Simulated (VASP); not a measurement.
Crystal: BiTe3.

```
Bi Te
1.0
     5.93300    0.00000    0.00000
    -2.96650    5.13813    0.00000
     0.00000    0.00000   10.39001
Bi Te
2 6
Direct
  0.00000 0.00000 0.67164
  0.00000 0.00000 0.32836
  0.50000 0.00000 0.50000
  0.00000 0.50000 0.50000
  0.50000 0.50000 0.50000
  0.33333 0.66667 0.99486
  0.66667 0.33333 0.00514
  0.00000 0.00000 0.00000
```

The cell was generated, and may not be a known phase.

```yaml
Program: VASP 6.6.1
Task: relaxation of cell and atoms
Functional: PBE
Potentials_or_basis: VASP PAW PBE potentials, release 64 (Bi_d, Te)
Cutoff: 600 eV
k_mesh: 3 × 3 × 2
Occupations: gaussian, width 0.2 eV
Spin: no spin polarisation
```

At the start: pressure 0.0 GPa; volume 39.59 Å³/atom.

Q: How do energy, volume and symmetry change on relaxing?

A: Over 15 steps the energy falls by 107.3 meV/atom and the volume is 37.06 Å³/atom (-6.4 %); space group P-3m1 (No. 164, to 0.1 Å) before and after.

Step by step:
```tsv
step	energy change (eV)	largest force (eV/Å)	pressure (GPa)	volume (Å³)
1	0.0000	0.5030	0.00	316.73
2	-0.5480	0.4259	-1.25	316.12
3	-0.7071	0.3263	-1.70	314.95
4	-0.7193	0.2946	-1.76	314.51
5	-0.7773	0.2834	0.84	291.96
6	-0.8079	0.1021	-0.22	299.89
7	-0.8164	0.1219	-0.01	298.73
8	-0.8165	0.1247	0.02	298.57
9	-0.8184	0.1336	0.01	298.65
10	-0.8245	0.1537	-0.03	298.90
11	-0.8375	0.1606	-0.12	299.39
12	-0.8543	0.1794	-0.30	300.38
13	-0.8559	0.1688	-0.25	299.99
14	-0.8590	0.1385	-0.10	298.82
15	-0.8581	0.0731	0.21	296.48
```

Final structure:
```
Bi Te
1.0
     6.09387    0.00000    0.00000
    -3.04694    5.27745    0.00000
     0.00000    0.00000    9.21903
Bi Te
2 6
Direct
  0.00000 0.00000 0.66675
  0.00000 0.00000 0.33325
  0.50000 0.00000 0.50000
  0.00000 0.50000 0.50000
  0.50000 0.50000 0.50000
  0.33333 0.66667 0.96859
  0.66667 0.33333 0.03141
  0.00000 0.00000 0.00000
```

Caveat: the k points lie up to 0.40 Å⁻¹ apart in the final cell, too coarse for converged energies and pressures of a metal; the relaxation stopped at a loose force limit of 0.08 eV/Å, so its end isn't a converged minimum.

Run time: the PBE cell relaxation behind this (8 atoms in its input) took 19 min on one MPI rank of Intel Xeon Platinum 8259CL (Skylake/Cascade Lake). Launch command: `mpirun -np 1 vasp_std > vasp.out`. The host was shared with other jobs.
